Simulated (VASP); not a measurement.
# ZnGeP2 (I-42d) in VASP: further runs, part 2 of 2

VASP 6.6.1. The steps go on from the part before.

## (4) Single point, r2SCAN (strain -3.0%)

POSCAR reads:

```
ZnGeP2
1.0
   -2.6416403673      2.6416403673      5.2046182686
    2.6416403673     -2.6416403673      5.2046182686
    2.6416403673      2.6416403673     -5.2046182686
Zn Ge P
2 2 4
Direct
    0.7500000000      0.2500000000      0.5000000000
    0.0000000000      0.0000000000      0.0000000000
    0.2500000000      0.7500000000      0.5000000000
    0.5000000000      0.5000000000      0.0000000000
    0.1267469848      0.6250000000      0.0017469848
    0.8750000000      0.8732530152      0.4982530152
    0.3750000000      0.3767469848      0.5017469848
    0.6232530152      0.1250000000      0.9982530152
```

INCAR.step1 reads:

```
PREC     = Accurate       # precision mode
ENCUT    = 550            # plane-wave cutoff, eV
ISMEAR   = 0              # smearing method
SIGMA    = 0.01           # smearing width, eV
LREAL    = F              # projectors in reciprocal space
LASPH    = T              # aspherical terms in the spheres
NELM     = 120            # most SCF steps
NBANDS   = 46             # bands
GGA      = PE             # functional
ALGO     = Normal         # electronic algorithm
EDIFF    = 1E-5           # SCF threshold, eV
LWAVE    = T              # write WAVECAR
LCHARG   = F              # write CHGCAR
GGA_COMPAT= F
```

INCAR.step2 reads:

```
PREC     = Accurate       # precision mode
ENCUT    = 550            # plane-wave cutoff, eV
EDIFF    = 1E-6           # SCF threshold, eV
ISMEAR   = 0              # smearing method
SIGMA    = 0.01           # smearing width, eV
LREAL    = F              # projectors in reciprocal space
LASPH    = T              # aspherical terms in the spheres
NELM     = 120            # most SCF steps
ALGO     = Normal         # electronic algorithm
ISIF     = 2              # what is computed and relaxed
LWAVE    = F              # write WAVECAR
LCHARG   = F              # write CHGCAR
METAGGA  = R2SCAN         # meta-GGA
LMIXTAU  = T            
NBANDS   = 46             # bands
ISTART   = 1            
GGA_COMPAT= F
```

KPOINTS reads:

```
Automatic mesh
0
Gamma
  6 6 6
```

Potentials or basis: VASP PAW PBE potentials, release 64 (Zn, Ge_d, P).

Command:

```sh
cat potpaw_PBE.64/Zn/POTCAR potpaw_PBE.64/Ge_d/POTCAR potpaw_PBE.64/P/POTCAR > POTCAR
cp INCAR.step1 INCAR
mpirun -np 1 vasp_std > vasp.out
cp INCAR.step2 INCAR
mpirun -np 1 vasp_std > vasp.out
```

OUTCAR:

```text
PREC = Accurate
   ENCUT = 550
   EDIFF = 1E-6
   ISMEAR = 0
   LREAL = F
   LASPH = T
   NELM = 120
   ISIF = 2
   METAGGA = R2SCAN
   ISTART = 1

 ion  position               nearest neighbor table
   1  0.750  0.250  0.500-   5 2.28   6 2.28   7 2.28   8 2.28
   2  0.000  0.000  0.000-   7 2.28   5 2.28   8 2.28   6 2.28
   3  0.250  0.750  0.500-   5 2.27   6 2.27   7 2.27   8 2.27
   4  0.500  0.500  0.000-   7 2.27   8 2.27   5 2.27   6 2.27
   5  0.127  0.625  0.002-   3 2.27   4 2.27   2 2.28   1 2.28
   6  0.875  0.873  0.498-   3 2.27   4 2.27   2 2.28   1 2.28
   7  0.375  0.377  0.502-   4 2.27   3 2.27   1 2.28   2 2.28
   8  0.623  0.125  0.998-   4 2.27   3 2.27   1 2.28   2 2.28

  LATTYP: Found a body centered tetragonal cell.
 ALAT       =     5.2832807346
 C/A-ratio  =     1.9702221139

  Lattice vectors:

 A1 = (  -2.6416403673,   2.6416403673,   5.2046182686)
 A2 = (   2.6416403673,  -2.6416403673,   5.2046182686)
 A3 = (   2.6416403673,   2.6416403673,  -5.2046182686)

Analysis of symmetry for initial positions (statically):
=====================================================================
 Subroutine PRICEL returns:
 Original cell was already a primitive cell.

 Routine SETGRP: Setting up the symmetry group for a
 body centered tetragonal supercell.

 Subroutine GETGRP returns: Found  8 space group operations
 (whereof  4 operations were pure point group operations)
 out of a pool of 16 trial point group operations.

The static configuration has the point symmetry S_4 .
 The point group associated with its full space group is D_2d.

Analysis of symmetry for dynamics (positions and initial velocities):
=====================================================================
 Subroutine PRICEL returns:
 Original cell was already a primitive cell.

 Routine SETGRP: Setting up the symmetry group for a
 body centered tetragonal supercell.

 Subroutine GETGRP returns: Found  8 space group operations
 (whereof  4 operations were pure point group operations)
 out of a pool of 16 trial point group operations.

The dynamic configuration has the point symmetry S_4 .
 The point group associated with its full space group is D_2d.

 Subroutine INISYM returns: Found  8 space group operations
 (whereof  4 operations are pure point group operations),
 and found     1 'primitive' translations

----------------------------------------------------------------------------------------

                                     Primitive cell

  volume of cell :     145.2768

  direct lattice vectors                    reciprocal lattice vectors
    -2.641640367  2.641640367  5.204618269     0.000000000  0.189276332  0.096068525
     2.641640367 -2.641640367  5.204618269     0.189276332  0.000000000  0.096068525
     2.641640367  2.641640367 -5.204618269     0.189276332  0.189276332  0.000000000

  length of vectors
     6.406604325  6.406604325  6.406604325     0.212260904  0.212260904  0.267677156

  position of ions in fractional coordinates (direct lattice)
     0.750000000  0.250000000  0.500000000
     0.000000000  0.000000000  0.000000000
     0.250000000  0.750000000  0.500000000
[... 47 lines left out ...]
  0.333333 -0.000000  0.000000      8.000000
  0.500000 -0.000000  0.000000      4.000000
  0.166667  0.166667  0.000000      8.000000
  0.333333  0.166667  0.000000     16.000000
[... 16 lines left out ...]
 -0.333333 -0.333333  0.166667      8.000000
 -0.166667 -0.333333  0.166667      8.000000
 [... further k-points ...]
   k-points           NKPTS =     30   k-points in BZ     NKDIM =     30   number of bands    NBANDS=     46
   number of dos      NEDOS =    301   number of ions     NIONS =      8
   total plane-waves  NPLWV = 125000
   dimension x,y,z NGX =    50 NGY =   50 NGZ =   50
   dimension x,y,z NGXF=   100 NGYF=  100 NGZF=  100
   ions per type =               2   2   4
   NGX,Y,Z   is equivalent  to a cutoff of  12.97, 12.97, 12.97 a.u.
   NGXF,Y,Z  is equivalent  to a cutoff of  25.95, 25.95, 25.95 a.u.
 SYSTEM =  unknown system
   PREC   = accura    normal or accurate (medium, high low for compatibility)
   ISTART =      1    job   : 0-new  1-cont  2-samecut
   ICHARG =      0    charge: 1-file 2-atom 10-const
   ISPIN  =      1    spin polarized calculation?
   LNONCOLLINEAR =      F non collinear calculations
   LSORBIT =      F    spin-orbit coupling
   LASPH  =      T    aspherical Exc in radial PAW
   ENCUT  =  550.0 eV  40.42 Ry    6.36 a.u.  12.25 12.25 12.25*2*pi/ulx,y,z
   NELM   =    120;   NELMIN=  2; NELMDL=  0     # of ELM steps
   EDIFF  = 0.1E-05   stopping-criterion for ELM
   LREAL  =      F    real-space projection
   EDIFFG = 0.1E-04   stopping-criterion for IOM
   NSW    =      0    number of steps for IOM
   IBRION =     -1    ionic relax: 0-MD 1-quasi-New 2-CG
   NFREE  =      0    steps in history (QN), initial steepest desc. (CG)
   ISIF   =      2    stress and relaxation
   ISYM   =      2    0-nonsym 1-usesym 2-fastsym
   POTIM  = 0.5000    time-step for ionic-motion
   TEBEG  =    0.0;   TEEND  =   0.0 temperature during run
   PSTRESS=    0.0 pullay stress
   NELECT =      72.0000    total number of electrons
   NUPDOWN=      -1.0000    fix difference up-down
   EMIN   =  10.00;   EMAX   =-10.00  energy-range for DOS
   EFERMI =   0.00;   METHOD = LEGACY
   ISMEAR =     0;   SIGMA  =   0.01  broadening in eV -4-tet -1-fermi 0-gaus
   EFERMI_NEDOS =   21; number of points for ismear=-14 and -15
   IALGO  =     38    algorithm
   IMIX   =      4    mixing-type and parameters
     AMIX     =   0.40;   BMIX     =  1.00
     AMIX_MAG =   1.60;   BMIX_MAG =  1.00
  volume/ion in A,a.u.               =      18.16       122.55
  Fermi-wavevector in a.u.,A,eV,Ry     =   1.295548  2.448231 22.836633  1.678445
  Thomas-Fermi vector in A             =   2.427061
   LORBIT       =      0    0 simple, 1 ext, 2 COOP (PROOUT), +10 PAW based schemes
   METAGGA = R2SCAN    functional components
   LHFCALC =     F    Hartree Fock is set to
   AEXX    =    0.0000 exact exchange contribution
   IVDW    =     0    specifies the selected vdW correction
   LEPSILON=     F    determine dielectric tensor
   LRPA    =     F    only Hartree local field effects (RPA)
 non-spin polarized calculation
 Gauss-broadening in eV      SIGMA  =   0.01
  energy-cutoff  :      550.00
  volume of cell :      145.28
 maximum number of plane-waves:      4271
 NGX is ok and might be reduce to    50

 number of electron      72.0000029 magnetization

 Free energy of the ion-electron system (eV)
  ---------------------------------------------------
  ext. energy  EPLUGINS =         0.00000000
  ---------------------------------------------------
  free energy    TOTEN  =       -83.39305973 eV

  energy without entropy =      -83.39305973  energy(sigma->0) =      -83.39305973

 E-fermi :   5.3181     XC(G=0): -11.0113

 val. band max:        5.1892376350   @ k =   0.0000   0.0000   0.0000
 cond. band min:       6.5737337716   @ k =   0.5000   0.5000   0.5000
 fundamental gap:      1.3844961365
 Fermi energy:         5.3181451494

 k-point     1 :       0.0000    0.0000    0.0000
  band No.  band energies     occupation
      1     -20.5221      2.00000
      2     -20.5213      2.00000
      3     -20.5213      2.00000
      4     -20.5124      2.00000
      5     -20.5044      2.00000
      6     -20.5044      2.00000
[... 1165 lines left out ...]
     45      10.2172      0.00000
     46      10.9171      0.00000

 [... further k-points ...]

------------------------ aborting loop because EDIFF is reached ----------------------------------------

  FORCE on cell =-STRESS in cart. coord.  units (eV):
  Direction    XX          YY          ZZ          XY          YZ          ZX
  --------------------------------------------------------------------------------------
  -------------------------------------------------------------------------------------
  Total        8.4683585      8.4683585      8.5336133      0.0000000     -0.0000000      0.0000000
  in kB       93.3928352     93.3928352     94.1124938      0.0000000     -0.0000000      0.0000000
  external PRESSURE =      93.6327214 kB  Pullay stress =       0.0000000 kB

 VOLUME and BASIS-vectors are now :
 -----------------------------------------------------------------------------
  energy-cutoff  :      550.00
  volume of cell :      145.28
      direct lattice vectors                 reciprocal lattice vectors
    -2.641640367  2.641640367  5.204618269     0.000000000  0.189276332  0.096068525
     2.641640367 -2.641640367  5.204618269     0.189276332  0.000000000  0.096068525
     2.641640367  2.641640367 -5.204618269     0.189276332  0.189276332  0.000000000

 POSITION                                       TOTAL-FORCE (eV/Angst)
 -----------------------------------------------------------------------------------
      0.00000      2.64164      2.60231        -0.000000      0.000000      0.000000
      0.00000      0.00000      0.00000        -0.000000     -0.000000      0.000000
      2.64164      0.00000      2.60231        -0.000000     -0.000000      0.000000
      0.00000      0.00000      5.20462        -0.000000      0.000000     -0.000000
      1.32082     -1.31159      3.90346        -0.000000      0.017782     -0.000000
      1.31159      1.32082      6.50577        -0.017782      0.000000      0.000000
      1.33005      1.32082      1.30115         0.017782      0.000000     -0.000000
      1.32082      3.95323     -1.30115        -0.000000     -0.017782      0.000000
 -----------------------------------------------------------------------------------
    total drift:                               -0.000000     -0.000000      0.000000

  FREE ENERGIE OF THE ION-ELECTRON SYSTEM (eV)
  ---------------------------------------------------
  free  energy   TOTEN  =       -83.3930597287 eV

  energy  without entropy=      -83.3930597287  energy(sigma->0) =      -83.39305973
```

It took 23 min on 1 thread of Intel Xeon Platinum 8259CL at 2.50GHz (Skylake/Cascade Lake), shared host; peak memory 0.48 GiB.

Results:

```
Free energy            : -83.3931 eV
Pressure               : 9.4 GPa
Largest force          : 0.018 eV/Å
Band gap on the k mesh : 1.38 eV (least direct gap 1.41 eV)
```

Forces in eV/Å, atoms in the order of the input:
```
Zn   0.000  0.000  0.000
Zn   0.000  0.000  0.000
Ge   0.000  0.000  0.000
Ge   0.000  0.000  0.000
P    0.000  0.018  0.000
P   -0.018  0.000  0.000
P    0.018  0.000  0.000
P    0.000 -0.018  0.000
```

Caveat: the cell differs from its parent crystal (strain -3.0%); the cell stands under pressure; the PAW data sets were made with another functional, which shifts forces and pressure a little.

## (5) Single point, r2SCAN

This run uses another cell than the first one, of 19.90 Å³/atom.

POSCAR reads:

```
ZnGeP2
1.0
   -2.7233405848      2.7233405848      5.3655858440
    2.7233405848     -2.7233405848      5.3655858440
    2.7233405848      2.7233405848     -5.3655858440
Zn Ge P
2 2 4
Direct
    0.7500000000      0.2500000000      0.5000000000
    0.0000000000      0.0000000000      0.0000000000
    0.2500000000      0.7500000000      0.5000000000
    0.5000000000      0.5000000000      0.0000000000
    0.1292100357      0.6250000000      0.0042100357
    0.8750000000      0.8707899643      0.4957899643
    0.3750000000      0.3792100357      0.5042100357
    0.6207899643      0.1250000000      0.9957899643
```

INCAR.step1 reads:

```
SYSTEM = ZnGeP2
ALGO = Normal
EDIFF = 1E-5
ENCUT = 550
GGA = PE
GGA_COMPAT = .FALSE.
ISMEAR = 0
LASPH = .TRUE.
LCHARG = .FALSE.
LREAL = .FALSE.
LWAVE = .TRUE.
NBANDS = 46
NELM = 120
PREC = Accurate
SIGMA = 0.01
```

INCAR.step2 reads:

```
SYSTEM = ZnGeP2
ALGO = Normal
EDIFF = 1E-6
ENCUT = 550
GGA_COMPAT = .FALSE.
ISIF = 2
ISMEAR = 0
ISTART = 1
LASPH = .TRUE.
LCHARG = .FALSE.
LMIXTAU = .TRUE.
LREAL = .FALSE.
LWAVE = .FALSE.
METAGGA = R2SCAN
NBANDS = 46
NELM = 120
PREC = Accurate
SIGMA = 0.01
```

KPOINTS reads:

```
k-points
0
G
  6 6 6
  0 0 0
```

Command:

```sh
cat potpaw_PBE.64/Zn/POTCAR potpaw_PBE.64/Ge_d/POTCAR potpaw_PBE.64/P/POTCAR > POTCAR
cp INCAR.step1 INCAR
mpirun -np 1 vasp_std > vasp.out
cp INCAR.step2 INCAR
mpirun -np 1 vasp_std > vasp.out
```

Wall time 38 min (1 thread of Oxide Virtual Turin-like, shared host); peak memory 0.53 GiB.

It converged, with:

- Free energy: -83.7657 eV
- Pressure: -0.1 GPa
- Largest force: 0.012 eV/Å
- Band gap on the k mesh: 1.50 eV (least direct gap 1.63 eV)

Forces on the atoms (eV/Å):
```
Zn   0.000  0.000  0.000
Zn   0.000  0.000  0.000
Ge   0.000  0.000  0.000
Ge   0.000  0.000  0.000
P    0.000  0.012  0.000
P   -0.012  0.000  0.000
P    0.012  0.000  0.000
P    0.000 -0.012  0.000
```

Levels at points of the mesh, in eV from the valence-band top:
```csv
k point,band 34,band 35,band 36,band 37,band 38,band 39
"(0.00, 0.00, 0.00)",-0.08,-0.08,0.00,1.63,1.84,1.91
"(0.50, 0.00, 0.00)",-1.93,-1.70,-0.99,2.69,2.81,3.09
"(0.50, 0.50, 0.00)",-1.25,-0.78,-0.78,1.56,1.56,3.38
"(0.50, 0.50, 0.50)",-2.01,-1.41,-1.41,1.50,1.50,1.73
```

Caveat: the PAW data sets were made with another functional, which shifts forces and pressure a little. A k mesh can miss the band edges.

## (6) Overview

| level | cell | cutoff (eV) | smearing | gap on the mesh (eV) | pressure (GPa) | largest force (eV/Å) |
| --- | --- | --- | --- | --- | --- | --- |
| PBE | a = 6.737 Å, angles 131.3, 131.3, 71.3°, 8 atoms, atomic positions A | 500 | fermi-dirac 0.02 eV | 1.01 | -2.0 | 0.07 |
| PBE | a = 6.803 Å, angles 131.3, 131.3, 71.3°, 8 atoms, atomic positions B | 500 | fermi-dirac 0.02 eV | 0.81 | -3.8 | 0.07 |
| r2SCAN | a = 6.407 Å, angles 131.3, 131.3, 71.3°, 8 atoms, atomic positions C | 550 | gaussian 0.01 eV | 1.38 | 9.4 | 0.02 |
| r2SCAN | a = 6.605 Å, angles 131.3, 131.3, 71.3°, 8 atoms, atomic positions D | 550 | gaussian 0.01 eV | 1.50 | -0.1 | 0.01 |

Alike in all rows: task single point; potentials or basis VASP PAW PBE potentials, release 64 (Zn, Ge_d, P); no spin polarisation; k mesh 6 × 6 × 6.

Caveats: the PAW data sets were made with another functional, which shifts forces and pressure a little (at least some runs); the cell stands under tension (at least some runs); the cell stands under pressure (at least some runs).

Absolute energies hang on the potentials; compare differences alone.
